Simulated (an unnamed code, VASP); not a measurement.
Al7N in VASP and in the unnamed code

The input INCAR:

```
PREC = Accurate
ENCUT = 520
EDIFF = 1E-7
ISMEAR = 0
SIGMA = 0.1
LREAL = F
LASPH = T
NELM = 150
ALGO = Normal
ISIF = 2
LWAVE = F
LCHARG = F
ISPIN = 2
MAGMOM = 0 0 0 0 0 0 0 1
LORBIT = 11
GGA = PE
NBANDS = 27
```

Contents of KPOINTS:

```
Automatic mesh
0
Gamma
  6 6 6
```

The input POSCAR:

```
Al7N
1.0
    3.7909646764      2.1887144764      2.3939827932
   -3.7909646764      2.1887144764      2.3939827932
    0.0000000000     -4.3774289529      2.3939827932
Al N
7 1
Direct
    0.0634733403      0.6348130559      0.7759001203
    0.6348130559      0.7759001203      0.0634733403
    0.2240998797      0.9365266597      0.3651869441
    0.3651869441      0.2240998797      0.9365266597
    0.7759001203      0.0634733403      0.6348130559
    0.9365266597      0.3651869441      0.2240998797
    0.5000000000      0.5000000000      0.5000000000
    0.0000000000      0.0000000000      0.0000000000
```

Input for the unnamed code:

```yaml
crystal:
  lattice:
    - [3.7909646764, 2.1887144764, 2.3939827932]
    - [-3.7909646764, 2.1887144764, 2.3939827932]
    - [0.0, -4.3774289529, 2.3939827932]
  atoms:
    - { symbol: Al, position: [0.0634733403, 0.6348130559, 0.7759001203] }
    - { symbol: Al, position: [0.6348130559, 0.7759001203, 0.0634733403] }
    - { symbol: Al, position: [0.2240998797, 0.9365266597, 0.3651869441] }
    - { symbol: Al, position: [0.3651869441, 0.2240998797, 0.9365266597] }
    - { symbol: Al, position: [0.7759001203, 0.0634733403, 0.6348130559] }
    - { symbol: Al, position: [0.9365266597, 0.3651869441, 0.2240998797] }
    - { symbol: Al, position: [0.5, 0.5, 0.5] }
    - { symbol: "N", position: [0.0, 0.0, 0.0], spin: 1.0 }
basis:
  ecutwfc: 420
kpoints:
  mp_grid: { grid: [6, 6, 6] }
hamiltonian:
  xc: pbe
scf:
  occupations: { method: gaussian, width: 0.1 }
  lower_state_search: "off"
output:
  forces: true
  stress: true
  eigenvalues: true
  populations: true
magnetization:
  spin_polarized: true
```

Alike in both runs: task single point; functional PBE; k mesh 6 × 6 × 6; occupations gaussian, width 0.1 eV; collinear spin.

|  | VASP | unnamed code |
| --- | --- | --- |
| version | VASP 6.6.1 | unnamed code |
| potentials or method | VASP PAW PBE potentials, release 64 (Al, N) | scalar-relativistic, plane waves, PAW |
| plane-wave cutoff (eV) | 520 | 420 |
| valence electrons in the cell | 26 | 26 |

The unnamed code gave:

- gap on the k mesh at the Fermi level (eV): none
- pressure (GPa): 0.0
- traceless stress, the component that is largest in VASP (GPa): 0.31
- rms of the force components (eV/Å): 0.080
- net moment per atom (μB): 0.00

Problem. Estimate VASP's values.

Solution. gap on the k mesh at the Fermi level (eV): none; pressure (GPa): -0.1; traceless stress, the component that is largest in VASP (GPa): 0.31; rms of the force components (eV/Å): 0.081; net moment per atom (μB): 0.00.

Atom by atom the forces differ by 0.002 eV/Å (rms over components). A gap of «none» marks a metal or a gap that the smearing closes. The unnamed code's warnings: seeded moment not kept.

How long it took:

|  | VASP | unnamed code |
| --- | --- | --- |
| wall time | not given | 11 s |
| run on | 1 core | 1 thread |
| processor | virtual AMD Turin | Intel Xeon 6975P-C (Granite Rapids) |
| launch command | `mpirun -np 1 vasp_std > vasp.out` | `dft run input.yaml --threads 1 --pin off --max-ram 2560MiB --backend cpu --events-out ev --progress --plain --runs-dir out` |

Each time is that of a single run on a shared host, so it is rough. A time includes anything else that the run computed. The unnamed code was a development build.
